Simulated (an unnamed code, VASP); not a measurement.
## One calculation of TiNi, two programs

Contents of INCAR:

```
SYSTEM = TiNi
  PREC = Accurate
  ENCUT = 520
  EDIFF = 1E-6
  ISMEAR = 0
  SIGMA = 0.15
  LREAL = .FALSE.
  LASPH = .TRUE.
  NELM = 150
  ALGO = Normal
  ISIF = 2
  LWAVE = .FALSE.
  LCHARG = .FALSE.
  ISPIN = 2
  MAGMOM = 0.31 0.25
  LORBIT = 11
  LMAXMIX = 4
  GGA = PS
  NBANDS = 22
```

File KPOINTS:

```
Automatic mesh
0
G
  16 16 16
  0 0 0
```

Contents of POSCAR:

```
TiNi
1.0
    3.0150000000      0.0000000000      0.0000000000
    0.0000000000      3.0150000000      0.0000000000
    0.0000000000      0.0000000000      3.0150000000
Ti Ni
1 1
Direct
    0.4281902650      0.4281902650      0.4281902650
    0.0000000000      0.0000000000      0.0000000000
```

Input for the unnamed code:

```yaml
crystal:
  lattice:
    - [3.015, 0.0, 0.0]
    - [0.0, 3.015, 0.0]
    - [0.0, 0.0, 3.015]
  atoms:
    - { symbol: Ti, position: [0.428190265, 0.428190265, 0.428190265], spin: 0.31 }
    - { symbol: Ni, position: [0.0, 0.0, 0.0], spin: 0.25 }
basis:
  ecutwfc: 420
kpoints:
  mp_grid: { grid: [16, 16, 16] }
hamiltonian:
  xc: pbesol
scf:
  occupations: { method: gaussian, width: 0.15 }
output:
  forces: true
  stress: true
  eigenvalues: true
  populations: true
magnetization:
  spin_polarized: true
```

Change from the starting cell: all Ti atoms moved +0.375 Å, as atom 1 towards its neighbour atom 2 (Ni) at 2.611 Å.

Alike in both runs: task single point; functional PBEsol; k mesh 16 × 16 × 16; occupations gaussian, width 0.15 eV; collinear spin.

|  | VASP | unnamed code |
| --- | --- | --- |
| version | VASP 6.6.1 | unnamed code |
| potentials or method | VASP PAW PBE potentials, release 64 (Ti_sv, Ni) | scalar-relativistic, plane waves, PAW |
| plane-wave cutoff (eV) | 520 | 420 |
| valence electrons in the cell | 22 | 30 |

|  | VASP | unnamed code | unnamed code less VASP |
| --- | --- | --- | --- |
| gap on the k mesh at the Fermi level (eV) | none | none | - |
| pressure (GPa) | -0.3 | -0.3 | +0.03 |
| traceless stress, the component that is largest in VASP (GPa) | 2.65 | 2.48 | -0.176 |
| rms of the force components (eV/Å) | 0.848 | 0.831 | -0.0169 |
| net moment per atom (μB) | 0.00 | 0.00 | 0.000 |

VASP's potentials were made for PBE, not for PBEsol. Atom by atom the forces differ by 0.017 eV/Å (rms over components). A gap of «none» marks a metal or a gap that the smearing closes. VASP's potentials hold 22 valence electrons a cell and the unnamed code's 30, so a difference there can come from the potentials and not from the codes. The unnamed code's warnings: seeded moment not kept.
